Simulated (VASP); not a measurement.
Write the native input for VASP 6.6.1 that does the following.

| Property | Result |
| --- | --- |
| Task | single point |
| Functional | LDA |
| Potentials or basis | VASP PAW LDA potentials, release 64 (Si) |
| Cutoff | 520 eV |
| k mesh | 2 × 2 × 2 |
| Occupations | gaussian, width 0.02 eV |
| Spin | no spin polarisation |
| Dipole correction | no |
| Further INCAR settings | LREAL = Auto; ALGO = Normal; EDIFF = 1e-07; NBANDS = 48 |

The structure of Si (a cell with a defect) lies in POSCAR:

```
Si
1.0
    0.0000000000      5.4300000000      5.4300000000
    5.4300000000      0.0000000000      5.4300000000
    5.4300000000      5.4300000000      0.0000000000
Si
17
Direct
    0.0120796501      0.0119890424     -0.0369078269
    0.1173232965      0.1172984346      0.1208245856
   -0.0045783610     -0.0046262431      0.4995774401
    0.1359945672      0.1359404236      0.5914621547
   -0.0114881215      0.5029500000      0.0048577348
    0.1175406998      0.6437127072      0.1207232044
   -0.0045177716      0.5089875691      0.4994639963
    0.1194319521      0.6234337937      0.6330080110
    0.5030026703     -0.0115371087      0.0048693370
    0.6438016575      0.1174736648      0.1207434622
    0.5090372007     -0.0045777164      0.4994863720
    0.6234868324      0.1193711786      0.6330225599
    0.5030817680      0.5030138122      0.0048093923
    0.6177139963      0.6176618785      0.1463141805
    0.4931139963      0.4930532228      0.5200784530
    0.6235200737      0.6234600368      0.6329475138
    0.2662471455      0.2661425414      1.2005449355
```

One way to write it, as run:

INCAR

```
SYSTEM = Si
PREC     = Accurate       ! precision mode
ENCUT    = 520            ! plane-wave cutoff, eV
EDIFF    = 1E-7           ! SCF threshold, eV
ISMEAR   = 0              ! smearing method
SIGMA    = 0.02           ! smearing width, eV
LREAL    = Auto         
LASPH    = .True.         ! aspherical terms in the spheres
NELM     = 100            ! most SCF steps
ALGO     = Normal         ! electronic algorithm
ISIF     = 2              ! what is computed and relaxed
LWAVE    = .False.        ! write WAVECAR
LCHARG   = .True.         ! write CHGCAR
LELF     = .True.         ! ELF
LVHAR    = .True.       
NBANDS   = 48             ! bands
```

KPOINTS

```
Automatic mesh
0
Gamma
  2 2 2
  0 0 0
```

Potentials or basis: VASP PAW LDA potentials, release 64 (Si).

The run is started by

```sh
$ cat potpaw_LDA.64/Si/POTCAR > POTCAR
$ mpirun -np 1 vasp_std > vasp.out
```

It gave:

```yaml
Pressure: 1.5 GPa
Largest_force: 0.289 eV/Å
Band_gap_on_the_k_mesh: zero (band 34 reaches 6.78 eV, above the bottom of band 35 at 6.65 eV)
```

Caveat: the k points lie up to 0.50 Å⁻¹ apart.

It took 5.4 min on 1 thread of AMD EPYC 7R43 64-Core Processor (Zen 3), with other jobs on the host, peak memory 0.34 GiB.
